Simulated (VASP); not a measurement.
# Si7B (P-6m2) in VASP: notebook

The runs below take Si7B through single point, with PBE.

Program: VASP 6.6.1. These are calculated values, not measurements. Logs are shortened: lines on timing, memory, paths and dates and some standing lists are left out, and cuts for length are marked.

## Step 1: The cell of the first run

Symmetry: P-6m2, No. 187, hexagonal system. Conventional cell: a = 5.038 Å, b = 5.038 Å, c = 4.906 Å, α = 90.00°, β = 90.00°, γ = 120.00°. Si (site symmetry mm2) has 10 Si at 2.51 to 2.86 Å and 2 B at 2.52 Å within 3.3 Å. Within 3.3 Å of Si (site symmetry mm2) lie 10 Si at 2.50 to 2.85 Å and 2 B at 2.85 Å. Within 3.3 Å of Si (site symmetry -6m2) lie 12 Si at 2.52 to 2.86 Å. Within 3.3 Å of B (site symmetry -6m2) lie 12 Si at 2.52 to 2.85 Å.

The cell was built from a structure type or drawn by symmetry, and may not be a known phase.

## Step 2: Single point, PBE

Input file INCAR:

```
PREC = Accurate ; ENCUT = 500
EDIFF = 1E-6 ; ISMEAR = 0
SIGMA = 0.2 ; LREAL = F
LASPH = T ; NELM = 120
ALGO = Normal ; ISIF = 2
LWAVE = F ; LCHARG = F
GGA = PE ; NBANDS = 26
GGA_COMPAT = F
```

Input file KPOINTS:

```
regular mesh
0
Gamma
  3 3 3
```

Input file POSCAR:

```
Si7B
1.0
    5.0381360098     -0.0000000025      0.0000000000
   -2.5190680027      4.3631537735      0.0000000000
    0.0000000000      0.0000000000      4.9063186734
Si B
7 1
Direct
    0.4992120257     -0.0015759487      0.5000000000
    1.0015759487      0.5007879743      0.5000000000
    0.4992120257      0.5007879743      0.5000000000
    0.1651329161      0.8348670839      0.0000000000
    0.6697341678      0.8348670839      0.0000000000
    0.1651329161      0.3302658322      0.0000000000
    0.6666666667      0.3333333333      0.0000000000
    0.0000000000      0.0000000000      0.5000000000
```

Potentials or basis: VASP PAW PBE potentials, release 64 (Si, B).

Started as:

```sh
$ cat potpaw_PBE.64/Si/POTCAR potpaw_PBE.64/B/POTCAR > POTCAR
$ mpirun -np 1 vasp_std > vasp.out
```

OUTCAR:

```text
PREC = Accurate
   ENCUT = 500
   EDIFF = 1E-6
   ISMEAR = 0
   LREAL = F
   LASPH = T
   NELM = 120
   ISIF = 2
   GGA = PE

 ion  position               nearest neighbor table
   1  0.499  0.998  0.500-   3 2.51   2 2.51   8 2.52   8 2.52   3 2.53   2 2.53   5 2.85   5 2.85
                             4 2.85   4 2.85   7 2.86   7 2.86
   2  0.002  0.501  0.500-   3 2.51   1 2.51   8 2.52   8 2.52   3 2.53   1 2.53   6 2.85   6 2.85
                             4 2.85   4 2.85   7 2.86   7 2.86
   3  0.499  0.501  0.500-   2 2.51   1 2.51   8 2.52   8 2.52   2 2.53   1 2.53   6 2.85   6 2.85
                             5 2.85   5 2.85   7 2.86   7 2.86
   4  0.165  0.835  0.000-   5 2.50   6 2.50   7 2.52   7 2.52   5 2.54   6 2.54   1 2.85   1 2.85
                             2 2.85   2 2.85
   5  0.670  0.835  0.000-   4 2.50   6 2.50   7 2.52   7 2.52   4 2.54   6 2.54   1 2.85   1 2.85
                             3 2.85   3 2.85
   6  0.165  0.330  0.000-   4 2.50   5 2.50   7 2.52   7 2.52   4 2.54   5 2.54   2 2.85   2 2.85
                             3 2.85   3 2.85
   7  0.667  0.333  0.000-   6 2.52   5 2.52   4 2.52   4 2.52   6 2.52   5 2.52   3 2.86   3 2.86
                             2 2.86   2 2.86   1 2.86   1 2.86
   8  0.000  0.000  0.500-   1 2.52   2 2.52   3 2.52   3 2.52   1 2.52   2 2.52

  LATTYP: Found a hexagonal cell.
 ALAT       =     5.0381360098
 C/A-ratio  =     0.9738360901

  Lattice vectors:

 A1 = (   5.0381360098,  -0.0000000025,   0.0000000000)
 A2 = (  -2.5190680027,   4.3631537735,   0.0000000000)
 A3 = (   0.0000000000,   0.0000000000,   4.9063186734)

Analysis of symmetry for initial positions (statically):
=====================================================================
 Subroutine PRICEL returns:
 Original cell was already a primitive cell.

 Routine SETGRP: Setting up the symmetry group for a
 hexagonal supercell.

 Subroutine GETGRP returns: Found 12 space group operations
 (whereof 12 operations were pure point group operations)
 out of a pool of 24 trial point group operations.

The static configuration has the point symmetry D_3h.

Analysis of symmetry for dynamics (positions and initial velocities):
=====================================================================
 Subroutine PRICEL returns:
 Original cell was already a primitive cell.

 Routine SETGRP: Setting up the symmetry group for a
 hexagonal supercell.

 Subroutine GETGRP returns: Found 12 space group operations
 (whereof 12 operations were pure point group operations)
 out of a pool of 24 trial point group operations.

The dynamic configuration has the point symmetry D_3h.

 Subroutine INISYM returns: Found 12 space group operations
 (whereof 12 operations are pure point group operations),
 and found     1 'primitive' translations

----------------------------------------------------------------------------------------

                                     Primitive cell

  volume of cell :     107.8515

  direct lattice vectors                    reciprocal lattice vectors
     5.038136010 -0.000000003  0.000000000     0.198486106  0.114596007  0.000000000
    -2.519068003  4.363153773  0.000000000     0.000000000  0.229192014  0.000000000
     0.000000000  0.000000000  4.906318673     0.000000000  0.000000000  0.203818803

  length of vectors
     5.038136010  5.038136010  4.906318673     0.229192014  0.229192014  0.203818803

  position of ions in fractional coordinates (direct lattice)
     0.499212026  0.998424051  0.500000000
     0.001575949  0.500787974  0.500000000
     0.499212026  0.500787974  0.500000000
     0.165132916  0.834867084  0.000000000
     0.669734168  0.834867084  0.000000000
     0.165132916  0.330265832  0.000000000
     0.666666667  0.333333333  0.000000000
     0.000000000  0.000000000  0.500000000

  ion indices of the primitive-cell ions
   primitive index   ion index
                 1           1
                 2           2
                 3           3
                 4           4
                 5           5
                 6           6
                 7           7
                 8           8

----------------------------------------------------------------------------------------

 KPOINTS: regular mesh

Automatic generation of k-mesh.
 Grid dimensions read from file:
 generate k-points for:    3    3    3

 Generating k-lattice:

  Cartesian coordinates                     Fractional coordinates (reciprocal lattice)
     0.066162035  0.038198669  0.000000000     0.333333333 -0.000000000  0.000000000
     0.000000000  0.076397338  0.000000000     0.000000000  0.333333333  0.000000000
     0.000000000  0.000000000  0.067939601     0.000000000  0.000000000  0.333333333

  Length of vectors
     0.076397338  0.076397338  0.067939601

  Shift w.r.t. Gamma in fractional coordinates (k-lattice)
     0.000000000  0.000000000  0.000000000

 Subroutine IBZKPT returns following result:
 ===========================================

 Found      6 irreducible k-points:

 Following reciprocal coordinates:
            Coordinates               Weight
  0.000000  0.000000  0.000000      1.000000
  0.333333 -0.000000  0.000000      6.000000
  0.333333  0.333333  0.000000      2.000000
  0.000000  0.000000  0.333333      2.000000
  0.333333 -0.000000  0.333333     12.000000
  0.333333  0.333333  0.333333      4.000000
   k-points           NKPTS =      6   k-points in BZ     NKDIM =      6   number of bands    NBANDS=     26
   number of dos      NEDOS =    301   number of ions     NIONS =      8
   total plane-waves  NPLWV =  57600
   dimension x,y,z NGX =    40 NGY =   40 NGZ =   36
   dimension x,y,z NGXF=    80 NGYF=   80 NGZF=   72
   ions per type =               7   1
   NGX,Y,Z   is equivalent  to a cutoff of  13.20, 13.20, 12.20 a.u.
   NGXF,Y,Z  is equivalent  to a cutoff of  26.40, 26.40, 24.40 a.u.
 SYSTEM =  unknown system
   PREC   = accura    normal or accurate (medium, high low for compatibility)
   ISTART =      0    job   : 0-new  1-cont  2-samecut
   ICHARG =      2    charge: 1-file 2-atom 10-const
   ISPIN  =      1    spin polarized calculation?
   LNONCOLLINEAR =      F non collinear calculations
   LSORBIT =      F    spin-orbit coupling
   LASPH  =      T    aspherical Exc in radial PAW
   ENCUT  =  500.0 eV  36.75 Ry    6.06 a.u.   9.19  9.19  8.95*2*pi/ulx,y,z
   NELM   =    120;   NELMIN=  2; NELMDL= -5     # of ELM steps
   EDIFF  = 0.1E-05   stopping-criterion for ELM
   LREAL  =      F    real-space projection
   EDIFFG = 0.1E-04   stopping-criterion for IOM
   NSW    =      0    number of steps for IOM
   IBRION =     -1    ionic relax: 0-MD 1-quasi-New 2-CG
   NFREE  =      0    steps in history (QN), initial steepest desc. (CG)
   ISIF   =      2    stress and relaxation
   ISYM   =      2    0-nonsym 1-usesym 2-fastsym
   POTIM  = 0.5000    time-step for ionic-motion
   TEBEG  =    0.0;   TEEND  =   0.0 temperature during run
   PSTRESS=    0.0 pullay stress
   NELECT =      31.0000    total number of electrons
   NUPDOWN=      -1.0000    fix difference up-down
   EMIN   =  10.00;   EMAX   =-10.00  energy-range for DOS
   EFERMI =   0.00;   METHOD = LEGACY
   ISMEAR =     0;   SIGMA  =   0.20  broadening in eV -4-tet -1-fermi 0-gaus
   EFERMI_NEDOS =   21; number of points for ismear=-14 and -15
   IALGO  =     38    algorithm
   IMIX   =      4    mixing-type and parameters
     AMIX     =   0.40;   BMIX     =  1.00
     AMIX_MAG =   1.60;   BMIX_MAG =  1.00
  volume/ion in A,a.u.               =      13.48        90.98
  Fermi-wavevector in a.u.,A,eV,Ry     =   1.080405  2.041670 15.881747  1.167275
  Thomas-Fermi vector in A             =   2.216395
   LORBIT       =      0    0 simple, 1 ext, 2 COOP (PROOUT), +10 PAW based schemes
   GGA     = PE    functional components
   LHFCALC =     F    Hartree Fock is set to
   AEXX    =    0.0000 exact exchange contribution
   IVDW    =     0    specifies the selected vdW correction
   LEPSILON=     F    determine dielectric tensor
   LRPA    =     F    only Hartree local field effects (RPA)
 non-spin polarized calculation
 Gauss-broadening in eV      SIGMA  =   0.20
  energy-cutoff  :      500.00
  volume of cell :      107.85
 maximum number of plane-waves:      2754
 NGX is ok and might be reduce to    40
   NGX = 19   NGY = 19   NGZ = 17

 number of electron      30.9999999 magnetization

 Free energy of the ion-electron system (eV)
  ---------------------------------------------------
  ext. energy  EPLUGINS =         0.00000000
  ---------------------------------------------------
  free energy    TOTEN  =       -39.24438565 eV

  energy without entropy =      -39.21096014  energy(sigma->0) =      -39.22767290

 E-fermi :  10.4263     XC(G=0): -11.2634

 val. band max:       10.3864699331   @ k =   0.3333  -0.0000   0.0000
 cond. band min:      10.6555581415   @ k =   0.0000   0.0000   0.0000
 fundamental gap:      0.2690882084
 Fermi energy:        10.4263268008

 k-point     1 :       0.0000    0.0000    0.0000
  band No.  band energies     occupation
      1      -4.7014      2.00000
      2       0.1812      2.00000
      3       2.4061      2.00000
      4       2.4871      2.00000
      5       2.5312      2.00000
      6       2.5312      2.00000
[... 18 lines left out ...]
     25      16.6609      0.00000
     26      17.6578      0.00000

 k-point     2 :       0.3333   -0.0000    0.0000
  band No.  band energies     occupation
      1      -3.8704      2.00000
      2      -1.3644      2.00000
      3       0.8752      2.00000
      4       1.1028      2.00000
      5       1.2959      2.00000
      6       3.2098      2.00000
[... 18 lines left out ...]
     25      15.0984      0.00000
     26      15.2530      0.00000

 k-point     3 :       0.3333    0.3333    0.0000
  band No.  band energies     occupation
      1      -2.3689      2.00000
      2      -2.3458      2.00000
      3      -1.8397      2.00000
      4       2.4906      2.00000
      5       2.4974      2.00000
      6       2.9483      2.00000
[... 18 lines left out ...]
     25      15.5065      0.00000
     26      15.7947      0.00000

 k-point     4 :       0.0000    0.0000    0.3333
  band No.  band energies     occupation
      1      -4.0766      2.00000
      2      -2.0785      2.00000
      3       3.0890      2.00000
      4       3.1046      2.00000
      5       3.1046      2.00000
      6       3.4027      2.00000
[... 18 lines left out ...]
     25      16.6860      0.00000
     26      17.4345      0.00000

 k-point     5 :       0.3333   -0.0000    0.3333
  band No.  band energies     occupation
      1      -3.2454      2.00000
      2      -1.2887      2.00000
      3      -0.7162      2.00000
      4       1.1693      2.00000
      5       1.7137      2.00000
      6       1.8101      2.00000
[... 18 lines left out ...]
     25      15.1732      0.00000
     26      15.4929      0.00000

 k-point     6 :       0.3333    0.3333    0.3333
  band No.  band energies     occupation
      1      -1.7310      2.00000
      2      -1.7027      2.00000
      3      -1.2908      2.00000
      4       0.2102      2.00000
      5       0.2133      2.00000
      6       0.8547      2.00000
[... 18 lines left out ...]
     25      14.1429      0.00000
     26      14.4256      0.00000

------------------------ aborting loop because EDIFF is reached ----------------------------------------

  FORCE on cell =-STRESS in cart. coord.  units (eV):
  Direction    XX          YY          ZZ          XY          YZ          ZX
  --------------------------------------------------------------------------------------
  -------------------------------------------------------------------------------------
  Total       -0.1098998     -0.1098998     -0.0236733     -0.0000000      0.0000000      0.0000000
  in kB       -1.6326060     -1.6326060     -0.3516758     -0.0000000      0.0000000      0.0000000
  external PRESSURE =      -1.2056293 kB  Pullay stress =       0.0000000 kB

 VOLUME and BASIS-vectors are now :
 -----------------------------------------------------------------------------
  energy-cutoff  :      500.00
  volume of cell :      107.85
      direct lattice vectors                 reciprocal lattice vectors
     5.038136010 -0.000000003  0.000000000     0.198486106  0.114596007  0.000000000
    -2.519068003  4.363153773  0.000000000     0.000000000  0.229192014  0.000000000
     0.000000000  0.000000000  4.906318673     0.000000000  0.000000000  0.203818803

 POSITION                                       TOTAL-FORCE (eV/Angst)
 -----------------------------------------------------------------------------------
      0.00000      4.35628      2.45316         0.000000      0.032004      0.000000
     -1.25358      2.18501      2.45316        -0.027716     -0.016002      0.000000
      1.25358      2.18501      2.45316         0.027716     -0.016002      0.000000
     -1.27112      3.64265      0.00000        -0.027770      0.016033     -0.000000
      1.27112      3.64265      0.00000         0.027770      0.016033     -0.000000
      0.00000      1.44100      0.00000        -0.000000     -0.032066      0.000000
      2.51907      1.45438      0.00000        -0.000000     -0.000000     -0.000000
      0.00000      0.00000      2.45316        -0.000000     -0.000000     -0.000000
 -----------------------------------------------------------------------------------
    total drift:                               -0.000000      0.000000     -0.000000

  FREE ENERGIE OF THE ION-ELECTRON SYSTEM (eV)
  ---------------------------------------------------
  free  energy   TOTEN  =       -39.2443856521 eV

  energy  without entropy=      -39.2109601404  energy(sigma->0) =      -39.22767290
```

Run time: 14 s. Hardware: 1 thread of Intel Xeon Platinum 8488C (Sapphire Rapids), shared host; peak memory 0.22 GiB.

Results:

```
Free energy            : -39.2444 eV
Pressure               : -0.1 GPa
Largest force          : 0.032 eV/Å
Band gap on the k mesh : zero (an odd number of electrons rules out a gap without spin polarisation)
```

Forces in eV/Å, atoms in the order of the input:
```
Si   0.000  0.032  0.000
Si  -0.028 -0.016  0.000
Si   0.028 -0.016  0.000
Si  -0.028  0.016  0.000
Si   0.028  0.016  0.000
Si   0.000 -0.032  0.000
Si   0.000  0.000  0.000
B    0.000  0.000  0.000
```

Caveat: the k points lie up to 0.48 Å⁻¹ apart, too coarse for converged energies and pressures of a metal.

## Step 3: Single point, PBE

This run uses another cell than the first one, of 13.20 Å³/atom.

Input file INCAR:

```
SYSTEM = Si7B
ALGO = Normal
EDIFF = 1E-6
ENCUT = 500
GGA = PE
GGA_COMPAT = .False.
ISIF = 2
ISMEAR = 0
LASPH = .True.
LCHARG = .False.
LREAL = .False.
LWAVE = .False.
NBANDS = 26
NELM = 120
PREC = Accurate
SIGMA = 0.2
```

Input file KPOINTS:

```
k-points
0
Gamma
  3 3 4
  0 0 0
```

Input file POSCAR:

```
Si7B
1.0
    5.2590909846      0.0000000000      0.0000000000
   -2.6295454923      4.5545063935      0.0000000000
    0.0000000000      0.0000000000      4.4097143362
Si B
7 1
Direct
    0.1687138536      0.3374277073      0.0000000000
    0.1687138536      0.8312861464      0.0000000000
    0.6625722927      0.8312861464      0.0000000000
    0.9883803020      0.4941901510      0.5000000000
    0.5058098490      0.4941901510      0.5000000000
    0.5058098490      0.0116196980      0.5000000000
    0.0000000000      0.0000000000      0.5000000000
    0.6666666667      0.3333333333      0.0000000000
```

Potentials or basis: VASP PAW PBE potentials, release 64 (Si, B).

Started as:

```sh
$ cat potpaw_PBE.64/Si/POTCAR potpaw_PBE.64/B/POTCAR > POTCAR
$ mpirun -np 1 vasp_std > vasp.out
```

Run time: 15 s. Hardware: 1 thread of Intel Xeon Platinum 8488C (Sapphire Rapids), shared host; peak memory 0.2 GiB.

It converged, with:

| Item | Value |
| --- | --- |
| Free energy | -38.9520 eV |
| Pressure | 0.0 GPa |
| Largest force | 0.009 eV/Å |
| Band gap on the k mesh | zero (an odd number of electrons rules out a gap without spin polarisation) |

Forces on the atoms (eV/Å):
```
Si   0.000 -0.009  0.000
Si  -0.008  0.005  0.000
Si   0.008  0.005  0.000
Si   0.000  0.000  0.000
Si   0.000  0.000  0.000
Si   0.000  0.000  0.000
Si   0.000  0.000  0.000
B    0.000  0.000  0.000
```

Stress tensor (GPa, compression positive):
```
 0.04  0.00  0.00
 0.00  0.04  0.00
 0.00  0.00 -0.18
```

Levels at points of the mesh, in eV from the Fermi level:
```tsv
k point	band 11	band 12	band 13	band 14	band 15	band 16	band 17	band 18	band 19	band 20
(0.00, 0.00, 0.00)	-1.51	-1.49	-1.49	-1.38	-1.38	-1.15	-0.81	-0.81	0.00	0.45
(0.00, 0.00, 0.50)	-5.90	-5.62	-5.59	-5.59	0.97	1.31	4.64	4.64	5.04	5.59
```

Caveat: the k points lie up to 0.46 Å⁻¹ apart, too coarse for converged energies and pressures of a metal.

## Step 4: Single point, PBE

This run uses another cell than the first one, of 13.21 Å³/atom.

Input file INCAR:

```
ALGO = Normal
EDIFF = 1E-6
ENCUT = 500
GGA = PE
GGA_COMPAT = False
ISIF = 2
ISMEAR = 0
LASPH = True
LCHARG = False
LREAL = False
LWAVE = False
NBANDS = 26
NELM = 120
PREC = Accurate
SIGMA = 0.2
```

Input file KPOINTS:

```
k-points
0
Gamma
  3 3 4
```

Input file POSCAR:

```
Si7B
1.0
    5.2613371608      0.0000000026      0.0000000000
   -2.6306685826      4.5564516378      0.0000000000
    0.0000000000      0.0000000000      4.4095864689
Si B
7 1
Direct
    0.5020492266      1.0040984532      0.0000000000
    0.5020492266      0.4979507734      0.0000000000
   -0.0040984532      0.4979507734      0.0000000000
    0.3215146248      0.1607573124      0.5000000000
    0.8392426876      0.1607573124      0.5000000000
    0.8392426876      0.6784853752      0.5000000000
    0.3333333333      0.6666666667      0.5000000000
    0.0000000000      0.0000000000      0.0000000000
```

Started as:

```sh
$ cat potpaw_PBE.64/Si/POTCAR potpaw_PBE.64/B/POTCAR > POTCAR
$ mpirun -np 1 vasp_std > vasp.out
```

Wall time 15 s (1 thread of Intel Xeon Platinum 8488C (Sapphire Rapids), shared host); peak memory 0.21 GiB.

The run converged. Its results:

```
Free energy            : -38.9519 eV
Pressure               : -0.1 GPa
Largest force          : 0.009 eV/Å
Band gap on the k mesh : zero (an odd number of electrons rules out a gap without spin polarisation)
```

Forces on the atoms (eV/Å):
```
Si   0.000 -0.008  0.000
Si  -0.007  0.004  0.000
Si   0.007  0.004  0.000
Si   0.008  0.005  0.000
Si  -0.008  0.005  0.000
Si   0.000 -0.009  0.000
Si   0.000  0.000  0.000
B    0.000  0.000  0.000
```

Stress tensor (GPa, compression positive):
```
-0.08  0.00  0.00
 0.00 -0.08  0.00
 0.00  0.00 -0.16
```

Levels at points of the mesh, in eV from the Fermi level:
```csv
k point,band 11,band 12,band 13,band 14,band 15,band 16,band 17,band 18,band 19,band 20
"(0.00, 0.00, 0.00)",-1.51,-1.49,-1.49,-1.37,-1.37,-1.15,-0.81,-0.81,0.01,0.45
"(0.00, 0.00, 0.50)",-5.89,-5.62,-5.58,-5.58,0.98,1.32,4.63,4.63,5.05,5.58
```

Caveat: the k points lie up to 0.46 Å⁻¹ apart, too coarse for converged energies and pressures of a metal.

## Step 5: Overview

| cell | k mesh | gap on the mesh (eV) | pressure (GPa) | largest force (eV/Å) |
| --- | --- | --- | --- | --- |
| a = 5.038, b = 5.038, c = 4.906 Å, angles 90.0, 90.0, 120.0°, 8 atoms, atomic positions A | 3 × 3 × 3 | none | -0.1 | 0.03 |
| a = 5.259, b = 5.259, c = 4.410 Å, angles 90.0, 90.0, 120.0°, 8 atoms, atomic positions B | 3 × 3 × 4 | none | 0.0 | 0.01 |
| a = 5.261, b = 5.261, c = 4.410 Å, angles 90.0, 90.0, 120.0°, 8 atoms, atomic positions B | 3 × 3 × 4 | none | -0.1 | 0.01 |

Alike in all rows: task single point; level PBE; potentials or basis VASP PAW PBE potentials, release 64 (Si, B); no spin polarisation; cutoff (eV) 500; smearing gaussian 0.2 eV.

Caveats: all runs use coarse meshes.

Absolute energies hang on the potentials; compare differences alone.
